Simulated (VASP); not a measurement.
Input of a VASP 6.6.1 run:

The input INCAR:

```
SYSTEM = AlP
PREC = Accurate
ENCUT = 500
EDIFF = 1E-6
ISMEAR = 0
SIGMA = 0.01
LREAL = .FALSE.
LASPH = .TRUE.
NELM = 120
ALGO = Normal
ISIF = 2
LWAVE = .FALSE.
LCHARG = .FALSE.
NBANDS = 11
GGA_COMPAT = .FALSE.
```

File KPOINTS:

```
Automatic mesh
0
G
  8 8 8
  0 0 0
```

File POSCAR:

```
AlP
1.0
    0.0135846297      2.7237182531      2.7237182531
    2.7237182531      0.0135846297      2.7237182531
    2.7237182531      2.7237182531      0.0135846297
Al P
1 1
Direct
   -0.0003815040     -0.0003815040     -0.0003815040
    0.7503815040      0.7503815040      0.7503815040
```

Potentials or basis: VASP PAW LDA potentials, release 64 (Al, P).

Launch:

```sh
$ cat potpaw_LDA.64/Al/POTCAR potpaw_LDA.64/P/POTCAR > POTCAR
$ mpirun -np 1 vasp_std > vasp.out
```

(1) What does it give for the band gap on the k mesh?

(2) Predict the pressure.

Results:

(1) 1.39 eV (least direct gap 3.21 eV).

(2) 0.1 GPa.

Caveat: the cell differs from its parent crystal (equal xy, yz and zx engineering shears of +0.5 %).

Cost: the LDA single point behind this (2 atoms in its input) took 18 s of wall time on one MPI rank of Intel Xeon 8259CL. The host was shared with other jobs.
